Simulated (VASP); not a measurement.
A run of VASP 6.6.1 is set up as follows.

INCAR

```
SYSTEM = GaMoS2N
ALGO     = Normal         ! electronic algorithm
DIPOL    = 0.5 0.5 0.515
EDIFF    = 1E-6           ! SCF threshold, eV
ENCUT    = 520            ! plane-wave cutoff, eV
GGA      = CA             ! functional
GGA_COMPAT= .FALSE.      
IDIPOL   = 3            
ISIF     = 2              ! what is computed and relaxed
ISMEAR   = 0              ! smearing method
LASPH    = .TRUE.         ! aspherical terms in the spheres
LCHARG   = .FALSE.        ! write CHGCAR
LDIPOL   = .TRUE.       
LREAL    = .FALSE.        ! projectors in reciprocal space
LWAVE    = .FALSE.        ! write WAVECAR
NBANDS   = 30             ! bands
NELM     = 120            ! most SCF steps
NELMDL   = -8           
PREC     = Accurate       ! precision mode
SIGMA    = 0.04           ! smearing width, eV
```

KPOINTS

```
k-points
0
G
  12 12 1
  0 0 0
```

The input POSCAR:

```
GaMoS2N
1.0
    3.1369049912      0.0000000000      0.0000000000
   -1.5684524956      2.7166394116      0.0000000000
    0.0000000000      0.0000000000     21.1200000000
S Mo Ga N
2 1 1 1
Direct
    0.6666666667      0.3333333333      0.3557622844
    0.6666666667      0.3333333333      0.5023653801
    0.3333333333      0.6666666667      0.4290409175
    0.3333333333      0.6666666667      0.6442425727
    0.0000000000      0.0000000000      0.6452933907
```

Potentials or basis: VASP PAW LDA potentials, release 64 (S, Mo_sv, Ga_d, N).

Run with:

```bash
$ cat potpaw_LDA.64/S/POTCAR potpaw_LDA.64/Mo_sv/POTCAR potpaw_LDA.64/Ga_d/POTCAR potpaw_LDA.64/N/POTCAR > POTCAR
$ mpirun -np 1 vasp_std > vasp.out
```

Question: What does it give for the largest force?

Answer: 0.015 eV/Å.

Question: Estimate the band gap on the k mesh.

Answer: 1.56 eV.

Forces in eV/Å, atoms in the order of the input:
```
S    0.000  0.000 -0.014
S    0.000  0.000  0.015
Mo   0.000  0.000 -0.002
Ga   0.000  0.000  0.000
N    0.000  0.000  0.002
```

Timing: the LDA single point behind this (5 atoms in its input) needed 2.3 min of wall time on one MPI rank of AMD EPYC 7R43 (Zen 3). The host was shared with other jobs, which can slow a run.
